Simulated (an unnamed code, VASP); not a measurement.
## SiNi in VASP and in the unnamed code

```
Si Ni
1.0
     5.04352    0.00000    0.00000
     0.00000    3.33797    0.00000
     0.00000    0.00000    5.47330
Si Ni
4 4
Direct
  0.32007 0.75000 0.08737
  0.17993 0.25000 0.58737
  0.82007 0.75000 0.41263
  0.67993 0.25000 0.91263
  0.00916 0.25000 0.18784
  0.49084 0.75000 0.68784
  0.50916 0.25000 0.31216
  0.99084 0.75000 0.81216
```

Alike in both runs: functional LDA; k mesh 8 × 12 × 8; occupations gaussian, width 0.1 eV; no spin polarisation.

The unnamed code relaxed the structure, and its values are those at the end. VASP's run is a single point on that final structure, the one shown.

```csv
,VASP,unnamed code
version,VASP 6.6.1,unnamed code
potentials or method,"VASP PAW LDA potentials, release 64 (Si, Ni)","scalar-relativistic, plane waves, PAW"
plane-wave cutoff (eV),600,420
valence electrons in the cell,56,88
```

|  | VASP | unnamed code | unnamed code less VASP |
| --- | --- | --- | --- |
| gap on the k mesh at the Fermi level (eV) | none | none | - |
| pressure (GPa) | 0.3 | 0.0 | -0.28 |
| rms of the force components (eV/Å) | 0.007 | 0.000 | -0.0068 |

LDA's correlation is that of Perdew and Zunger in VASP and of Perdew and Wang (1992) in the unnamed code. A gap of «none» marks a metal or a gap that the smearing closes. VASP's potentials hold 56 valence electrons a cell and the unnamed code's 88, so a difference there can come from the potentials and not from the codes.

Run times:

- unnamed code: 87 s of wall time on 8 threads of an AMD EPYC 7R43 (Zen 3), started by `dft run input.yaml --threads 8 --pin off --max-ram 20480MiB --backend cpu --events-out ev --progress --plain --runs-dir out`.

Each run was timed once on a host shared with other jobs, which can slow it. The unnamed code's time covers its whole relaxation, of 11 steps. The unnamed code was a development build. These times show the scale of the cost.
